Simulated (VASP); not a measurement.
# TaN (P-62m) in VASP: single point with PBEsol

Aim: the single point of TaN with PBEsol.

Program: VASP 6.6.1. These are calculated values, not measurements. Logs are shortened: lines on timing, memory, paths and dates and some standing lists are left out, and cuts for length are marked.

## (1) The cell of the first run

Symmetry: P-62m, No. 189, hexagonal system. Conventional cell: a = 5.178 Å, b = 5.178 Å, c = 2.896 Å, α = 90.00°, β = 90.00°, γ = 120.00°. Within 2.7 Å of Ta (site symmetry -62m) lie 3 N at 2.04 Å. Within 3.0 Å of Ta (site symmetry -6) lie 6 N at 2.15 Å and 5 Ta at 2.90 to 2.99 Å. Within 2.9 Å of N (site symmetry m2m) lie 5 Ta at 2.04 to 2.15 Å and 6 N at 2.76 to 2.90 Å.

## (2) Single point, PBEsol

INCAR reads:

```
SYSTEM = TaN
ALGO = Normal
EDIFF = 1E-6
ENCUT = 520
GGA = PS
ISIF = 2
ISMEAR = 1
LASPH = .True.
LCHARG = .True.
LELF = .True.
LREAL = .False.
LVHAR = .True.
LWAVE = .False.
NBANDS = 33
NELM = 100
PREC = Accurate
SIGMA = 0.1
```

KPOINTS reads:

```
k-points
0
Gamma
  9 9 13
  0 0 0
```

POSCAR reads:

```
TaN
1.0
    5.1783381797     -0.0000000287      0.0000000000
   -2.5891690650      4.4845724273      0.0000000000
    0.0000000000      0.0000000000      2.8958793266
Ta N
3 3
Direct
    0.0000000000      0.0000000000      0.0000000000
    0.3333333333      0.6666666667      0.5000000000
    0.6666666667      0.3333333333      0.5000000000
    0.3934141388      0.0000000000      0.0000000000
    0.6065858612      0.6065858612      0.0000000000
    0.0000000000      0.3934141388      0.0000000000
```

Potentials or basis: VASP PAW PBE potentials, release 64 (Ta_pv, N).

The run is started by

```console
cat potpaw_PBE.64/Ta_pv/POTCAR potpaw_PBE.64/N/POTCAR > POTCAR
mpirun -np 1 vasp_std > vasp.out
```

OUTCAR:

```text
SYSTEM = TaN
   EDIFF = 1E-6
   ENCUT = 520
   GGA = PS
   ISIF = 2
   ISMEAR = 1
   LASPH = .True.
   LREAL = .False.
   NELM = 100
   PREC = Accurate

 ion  position               nearest neighbor table
   1  0.000  0.000  0.000-   5 2.04   6 2.04   4 2.04   3 3.32   2 3.32   2 3.32   3 3.32   2 3.32
                             2 3.32   3 3.32   3 3.32   3 3.32   3 3.32   2 3.32   2 3.32
   2  0.333  0.667  0.500-   4 2.15   4 2.15   6 2.15   6 2.15   5 2.15   5 2.15   3 2.99   3 2.99
                             3 2.99   1 3.32   1 3.32   1 3.32   1 3.32   1 3.32   1 3.32
   3  0.667  0.333  0.500-   6 2.15   6 2.15   4 2.15   4 2.15   5 2.15   5 2.15   2 2.99   2 2.99
                             2 2.99   1 3.32   1 3.32   1 3.32   1 3.32   1 3.32   1 3.32
   4  0.393  0.000  0.000-   1 2.04   2 2.15   2 2.15   3 2.15   3 2.15
   5  0.607  0.607  0.000-   1 2.04   3 2.15   3 2.15   2 2.15   2 2.15
   6  0.000  0.393  0.000-   1 2.04   3 2.15   3 2.15   2 2.15   2 2.15

  LATTYP: Found a hexagonal cell.
 ALAT       =     5.1783381797
 C/A-ratio  =     0.5592294721

  Lattice vectors:

 A1 = (   5.1783381797,  -0.0000000287,   0.0000000000)
 A2 = (  -2.5891690650,   4.4845724273,   0.0000000000)
 A3 = (   0.0000000000,   0.0000000000,   2.8958793266)

Analysis of symmetry for initial positions (statically):
=====================================================================
 Subroutine PRICEL returns:
 Original cell was already a primitive cell.

 Routine SETGRP: Setting up the symmetry group for a
 hexagonal supercell.

 Subroutine GETGRP returns: Found 12 space group operations
 (whereof 12 operations were pure point group operations)
 out of a pool of 24 trial point group operations.

The static configuration has the point symmetry D_3h.

Analysis of symmetry for dynamics (positions and initial velocities):
=====================================================================
 Subroutine PRICEL returns:
 Original cell was already a primitive cell.

 Routine SETGRP: Setting up the symmetry group for a
 hexagonal supercell.

 Subroutine GETGRP returns: Found 12 space group operations
 (whereof 12 operations were pure point group operations)
 out of a pool of 24 trial point group operations.

The dynamic configuration has the point symmetry D_3h.

 Subroutine INISYM returns: Found 12 space group operations
 (whereof 12 operations are pure point group operations),
 and found     1 'primitive' translations

----------------------------------------------------------------------------------------

                                     Primitive cell

  volume of cell :      67.2499

  direct lattice vectors                    reciprocal lattice vectors
     5.178338180 -0.000000029  0.000000000     0.193112147  0.111493349  0.000000000
    -2.589169065  4.484572427  0.000000000     0.000000001  0.222986699  0.000000000
     0.000000000  0.000000000  2.895879327     0.000000000  0.000000000  0.345318256

  length of vectors
     5.178338180  5.178338180  2.895879327     0.222986699  0.222986699  0.345318256

  position of ions in fractional coordinates (direct lattice)
     0.000000000  0.000000000  0.000000000
     0.333333333  0.666666667  0.500000000
     0.666666667  0.333333333  0.500000000
     0.393414139  0.000000000  0.000000000
     0.606585861  0.606585861  0.000000000
     1.000000000  0.393414139  0.000000000

  ion indices of the primitive-cell ions
   primitive index   ion index
                 1           1
                 2           2
                 3           3
                 4           4
                 5           5
                 6           6

----------------------------------------------------------------------------------------

 KPOINTS: k-points

Automatic generation of k-mesh.
 Grid dimensions read from file:
 generate k-points for:    9    9   13

 Generating k-lattice:

  Cartesian coordinates                     Fractional coordinates (reciprocal lattice)
     0.021456905  0.012388150  0.000000000     0.111111111 -0.000000000  0.000000000
     0.000000000  0.024776300  0.000000000     0.000000000  0.111111111  0.000000000
     0.000000000  0.000000000  0.026562943     0.000000000  0.000000000  0.076923077

  Length of vectors
     0.024776300  0.024776300  0.026562943

  Shift w.r.t. Gamma in fractional coordinates (k-lattice)
     0.000000000  0.000000000  0.000000000

 Subroutine IBZKPT returns following result:
 ===========================================

 Found     84 irreducible k-points:

 Following reciprocal coordinates:
            Coordinates               Weight
  0.000000  0.000000  0.000000      1.000000
  0.111111 -0.000000  0.000000      6.000000
  0.222222  0.000000  0.000000      6.000000
  0.333333  0.000000  0.000000      6.000000
  0.444444  0.000000  0.000000      6.000000
  0.111111  0.111111  0.000000      6.000000
[... 16 lines left out ...]
  0.333333  0.222222  0.076923     24.000000
  0.333333  0.333333  0.076923      4.000000
 [... further k-points ...]
   k-points           NKPTS =     84   k-points in BZ     NKDIM =     84   number of bands    NBANDS=     33
   number of dos      NEDOS =    301   number of ions     NIONS =      6
   total plane-waves  NPLWV =  38400
   dimension x,y,z NGX =    40 NGY =   40 NGZ =   24
   dimension x,y,z NGXF=    80 NGYF=   80 NGZF=   48
   ions per type =               3   3
   NGX,Y,Z   is equivalent  to a cutoff of  12.84, 12.84, 13.78 a.u.
   NGXF,Y,Z  is equivalent  to a cutoff of  25.68, 25.68, 27.56 a.u.
 SYSTEM =  TaN
   PREC   = accura    normal or accurate (medium, high low for compatibility)
   ISTART =      0    job   : 0-new  1-cont  2-samecut
   ICHARG =      2    charge: 1-file 2-atom 10-const
   ISPIN  =      1    spin polarized calculation?
   LNONCOLLINEAR =      F non collinear calculations
   LSORBIT =      F    spin-orbit coupling
   LASPH  =      T    aspherical Exc in radial PAW
   ENCUT  =  520.0 eV  38.22 Ry    6.18 a.u.   9.63  9.63  5.38*2*pi/ulx,y,z
   NELM   =    100;   NELMIN=  2; NELMDL= -5     # of ELM steps
   EDIFF  = 0.1E-05   stopping-criterion for ELM
   LREAL  =      F    real-space projection
   EDIFFG = 0.1E-04   stopping-criterion for IOM
   NSW    =      0    number of steps for IOM
   IBRION =     -1    ionic relax: 0-MD 1-quasi-New 2-CG
   NFREE  =      0    steps in history (QN), initial steepest desc. (CG)
   ISIF   =      2    stress and relaxation
   ISYM   =      2    0-nonsym 1-usesym 2-fastsym
   POTIM  = 0.5000    time-step for ionic-motion
   TEBEG  =    0.0;   TEEND  =   0.0 temperature during run
   PSTRESS=    0.0 pullay stress
   NELECT =      48.0000    total number of electrons
   NUPDOWN=      -1.0000    fix difference up-down
   EMIN   =  10.00;   EMAX   =-10.00  energy-range for DOS
   EFERMI =   0.00;   METHOD = LEGACY
   ISMEAR =     1;   SIGMA  =   0.10  broadening in eV -4-tet -1-fermi 0-gaus
   EFERMI_NEDOS =   21; number of points for ismear=-14 and -15
   IALGO  =     38    algorithm
   IMIX   =      4    mixing-type and parameters
     AMIX     =   0.40;   BMIX     =  1.00
     AMIX_MAG =   1.60;   BMIX_MAG =  1.00
  volume/ion in A,a.u.               =      11.21        75.64
  Fermi-wavevector in a.u.,A,eV,Ry     =   1.463046  2.764756 29.123314  2.140503
  Thomas-Fermi vector in A             =   2.579187
   LORBIT       =      0    0 simple, 1 ext, 2 COOP (PROOUT), +10 PAW based schemes
   GGA     = PS    functional components
   LHFCALC =     F    Hartree Fock is set to
   AEXX    =    0.0000 exact exchange contribution
   IVDW    =     0    specifies the selected vdW correction
   LEPSILON=     F    determine dielectric tensor
   LRPA    =     F    only Hartree local field effects (RPA)
 non-spin polarized calculation
 Methfessel and Paxton  Order N= 1 SIGMA  =   0.10
  energy-cutoff  :      520.00
  volume of cell :       67.25
 maximum number of plane-waves:      1840
 NGX is ok and might be reduce to    40

 number of electron      48.0000000 magnetization

 Free energy of the ion-electron system (eV)
  ---------------------------------------------------
  ext. energy  EPLUGINS =         0.00000000
  ---------------------------------------------------
  free energy    TOTEN  =       -71.45244132 eV

  energy without entropy =      -71.45190935  energy(sigma->0) =      -71.45226400

 E-fermi :   8.3718     XC(G=0): -13.2255

 val. band max:        8.3599959197   @ k =   0.1111  -0.0000   0.2308
 cond. band min:       8.3758800293   @ k =   0.1111   0.1111   0.0769
 fundamental gap:      0.0158841095
 Fermi energy:         8.3718350822

 k-point     1 :       0.0000    0.0000    0.0000
  band No.  band energies     occupation
      1     -27.8714      2.00000
      2     -27.8714      2.00000
      3     -27.5066      2.00000
      4     -27.5066      2.00000
      5     -27.3141      2.00000
      6     -27.2009      2.00000
[... 25 lines left out ...]
     32      11.5390      0.00000
     33      11.5390      0.00000

 k-point     2 :       0.1111   -0.0000    0.0000
  band No.  band energies     occupation
      1     -27.8832      2.00000
      2     -27.8693      2.00000
      3     -27.4944      2.00000
      4     -27.4911      2.00000
      5     -27.3108      2.00000
      6     -27.2038      2.00000
[... 25 lines left out ...]
     32      11.4944      0.00000
     33      11.6358      0.00000

 k-point     3 :       0.2222    0.0000    0.0000
  band No.  band energies     occupation
      1     -27.9100      2.00000
      2     -27.8546      2.00000
      3     -27.4799      2.00000
      4     -27.4546      2.00000
      5     -27.3017      2.00000
      6     -27.2122      2.00000
[... 25 lines left out ...]
     32      11.8510      0.00000
     33      11.8889      0.00000

 k-point     4 :       0.3333    0.0000    0.0000
  band No.  band energies     occupation
      1     -27.9366      2.00000
      2     -27.8169      2.00000
      3     -27.5038      2.00000
      4     -27.4161      2.00000
      5     -27.2888      2.00000
      6     -27.2243      2.00000
[... 25 lines left out ...]
     32      12.2146      0.00000
     33      12.2760      0.00000

 k-point     5 :       0.4444    0.0000    0.0000
  band No.  band energies     occupation
      1     -27.9523      2.00000
      2     -27.7686      2.00000
      3     -27.5565      2.00000
      4     -27.3917      2.00000
      5     -27.2766      2.00000
      6     -27.2359      2.00000
[... 604 lines left out ...]
 k-point    22 :       0.2222    0.2222    0.0769
  band No.  band energies     occupation
      1     -27.9140      2.00000
      2     -27.8016      2.00000
      3     -27.5418      2.00000
      4     -27.3891      2.00000
      5     -27.3407      2.00000
      6     -27.2833      2.00000
[... 25 lines left out ...]
     32      11.9625      0.00000
     33      12.2470      0.00000

 k-point    23 :       0.3333    0.2222    0.0769
  band No.  band energies     occupation
      1     -27.9159      2.00000
      2     -27.7519      2.00000
      3     -27.6150      2.00000
      4     -27.3711      2.00000
      5     -27.3267      2.00000
      6     -27.2970      2.00000
[... 25 lines left out ...]
     32      12.1359      0.00000
     33      12.4415      0.00000

 k-point    24 :       0.3333    0.3333    0.0769
  band No.  band energies     occupation
      1     -27.9087      2.00000
      2     -27.6938      2.00000
      3     -27.6938      2.00000
      4     -27.3645      2.00000
      5     -27.3118      2.00000
      6     -27.3118      2.00000
[... 25 lines left out ...]
     32      12.1822      0.00000
     33      12.1822      0.00000

 [... further k-points ...]

------------------------ aborting loop because EDIFF is reached ----------------------------------------

  FORCE on cell =-STRESS in cart. coord.  units (eV):
  Direction    XX          YY          ZZ          XY          YZ          ZX
  --------------------------------------------------------------------------------------
  -------------------------------------------------------------------------------------
  Total        0.4165957      0.4165957      0.3725952     -0.0000000     -0.0000000     -0.0000000
  in kB        9.9250683      9.9250683      8.8767885     -0.0000000     -0.0000000     -0.0000000
  external PRESSURE =       9.5756417 kB  Pullay stress =       0.0000000 kB

 VOLUME and BASIS-vectors are now :
 -----------------------------------------------------------------------------
  energy-cutoff  :      520.00
  volume of cell :       67.25
      direct lattice vectors                 reciprocal lattice vectors
     5.178338180 -0.000000029  0.000000000     0.193112147  0.111493349  0.000000000
    -2.589169065  4.484572427  0.000000000     0.000000001  0.222986699  0.000000000
     0.000000000  0.000000000  2.895879327     0.000000000  0.000000000  0.345318256

 POSITION                                       TOTAL-FORCE (eV/Angst)
 -----------------------------------------------------------------------------------
      0.00000      0.00000      0.00000         0.000000     -0.000000      0.000000
      0.00000      2.98971      1.44794         0.000000      0.000000      0.000000
      2.58917      1.49486      1.44794         0.000000     -0.000000      0.000000
      2.03723     -0.00000      0.00000         0.005842     -0.000000     -0.000000
      1.57055      2.72028      0.00000        -0.002921     -0.005059     -0.000000
     -1.01862      1.76429      0.00000        -0.002921      0.005059      0.000000
 -----------------------------------------------------------------------------------
    total drift:                               -0.000002     -0.000003      0.000000

  FREE ENERGIE OF THE ION-ELECTRON SYSTEM (eV)
  ---------------------------------------------------
  free  energy   TOTEN  =       -71.4524413189 eV

  energy  without entropy=      -71.4519093495  energy(sigma->0) =      -71.45226400
```

Run time: 4 min. Hardware: 1 thread of Oxide Virtual Turin-like, shared host; peak memory 0.25 GiB.

Results:

```yaml
Free_energy: -71.4524 eV
Pressure: 1.0 GPa
Largest_force: 0.006 eV/Å
Band_gap_on_the_k_mesh: zero (bands 24 and 25 overlap by 3.16 eV)
```

Forces in eV/Å, atoms in the order of the input:
```
Ta   0.000  0.000  0.000
Ta   0.000  0.000  0.000
Ta   0.000  0.000  0.000
N    0.006  0.000  0.000
N   -0.003 -0.005  0.000
N   -0.003  0.005  0.000
```

Stress tensor (GPa, compression positive):
```
0.99 0.00 0.00
0.00 0.99 0.00
0.00 0.00 0.89
```

Caveat: the PAW data sets were made with another functional, which shifts forces and pressure a little; spin-orbit coupling is left out, which moves the levels of the heavy elements.
